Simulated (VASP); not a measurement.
Set up this calculation in VASP 6.6.1, as the native input.

```
Task                   : single point
Functional             : PBE
Potentials or basis    : VASP PAW PBE potentials, release 64 (Al, As)
Cutoff                 : 500 eV
k mesh                 : 8 × 8 × 8
Occupations            : gaussian, width 0.05 eV
Spin                   : no spin polarisation
Dipole correction      : no
Further INCAR settings : ALGO = Normal; EDIFF = 1e-06; NBANDS = 11
```

The structure of AlAs lies in POSCAR:

```
AlAs
1.0
    0.0000000000      2.7596400000      2.9011600000
    2.7596400000      0.0000000000      2.9011600000
    2.7596400000      2.7596400000      0.0000000000
Al As
1 1
Direct
    0.0000000000      0.0000000000      0.0000000000
    0.7500000000      0.7500000000      0.7500000000
```

This cell differs from its parent crystal: strain -0.025 along x and y, +0.025 along z.

One way to write it, as run:

INCAR

```
PREC = Accurate
ENCUT = 500
EDIFF = 1E-6
ISMEAR = 0
SIGMA = 0.05
LREAL = F
LASPH = T
NELM = 120
ALGO = Normal
ISIF = 2
LWAVE = F
LCHARG = F
GGA = PE
NBANDS = 11
GGA_COMPAT = F
```

KPOINTS

```
regular mesh
0
Gamma
  8 8 8
```

Potentials or basis: VASP PAW PBE potentials, release 64 (Al, As).

Command:

```console
$ cat potpaw_PBE.64/Al/POTCAR potpaw_PBE.64/As/POTCAR > POTCAR
$ mpirun -np 1 vasp_std > vasp.out
```

Results of the run:

The pressure is 4.9 GPa. The band gap on the k mesh is 1.22 eV, indirect (least direct gap 2.15 eV).

Caveat: the cell differs from its parent crystal (strain -0.025 along x and y, +0.025 along z).

Wall time 33 s on 1 thread of Intel(R) Xeon(R) Platinum 8175M CPU @ 2.50GHz (Skylake/Cascade Lake), on a shared host, peak memory 0.17 GiB.
